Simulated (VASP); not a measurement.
Wanted: the native input for a VASP 6.6.1 run.

```yaml
Task: single point
Functional: PBEsol
Potentials_or_basis: VASP PAW PBE potentials, release 64 (Sn_d, Nb_sv)
Cutoff: 400 eV
k_mesh: 3 × 2 × 3
Occupations: fermi-dirac, width 0.1 eV
Spin: no spin polarisation
Dipole_correction: no
Further_INCAR_settings: ALGO = Normal; EDIFF = 1e-06; NBANDS = 94
```

The structure of NbSn2 lies in POSCAR:

```
NbSn2
1.0
    0.0000002900      5.6177070000     -0.0000001500
   -0.0000001400     -2.8088532500      9.5127110700
    4.9038181400      2.8088532500     -0.0000000700
Sn Nb
8 4
Direct
    0.4204659943      0.8318173447     -0.0017843250
    0.5817237375      0.1663957915      0.0026234363
    0.8323225983      0.6661891771      0.5010607616
    0.6663397680      0.3352388306      0.4968134593
    0.8291115995     -0.0018567632      0.3399360889
    0.1658345539      0.0005818606      0.6640910937
    0.4168546331      0.4994450098      0.1645399413
    0.0808135897      0.5027820183      0.8426662509
    0.1268917912      0.2515142110     -0.0023502098
    0.8753439051      0.7476621626     -0.0018076015
    0.1231417392      0.2466032066      0.4986073971
    0.3812500736      0.7553134999      0.4981355192
```

One way to write it, as run:

INCAR

```
PREC     = Accurate       # precision mode
ENCUT    = 400            # plane-wave cutoff, eV
EDIFF    = 1E-6           # SCF threshold, eV
ISMEAR   = -1             # smearing method
SIGMA    = 0.1            # smearing width, eV
LREAL    = F              # projectors in reciprocal space
LASPH    = T              # aspherical terms in the spheres
NELM     = 120            # most SCF steps
ALGO     = Normal         # electronic algorithm
ISIF     = 2              # what is computed and relaxed
LWAVE    = F              # write WAVECAR
LCHARG   = T              # write CHGCAR
GGA      = PS             # functional
LELF     = T              # ELF
LVHAR    = T            
NBANDS   = 94             # bands
GGA_COMPAT= F
```

KPOINTS

```
Automatic mesh
0
Gamma
  3 2 3
```

Potentials or basis: VASP PAW PBE potentials, release 64 (Sn_d, Nb_sv).

Command:

```console
$ cat potpaw_PBE.64/Sn_d/POTCAR potpaw_PBE.64/Nb_sv/POTCAR > POTCAR
$ mpirun -np 1 vasp_std > vasp.out
```

Results of the run:

```
Pressure               : 0.2 GPa
Largest force          : 0.473 eV/Å
Band gap on the k mesh : zero (bands 82 and 83 overlap by 0.50 eV)
```

Caveat: the k points lie up to 0.44 Å⁻¹ apart; the PAW data sets were made with another functional, which shifts forces and pressure a little; spin-orbit coupling is left out, which moves the levels of the heavy elements.

Wall time 6.5 min on 1 thread of Oxide Virtual Turin-like Processor, with other jobs on the host, peak memory 0.34 GiB.
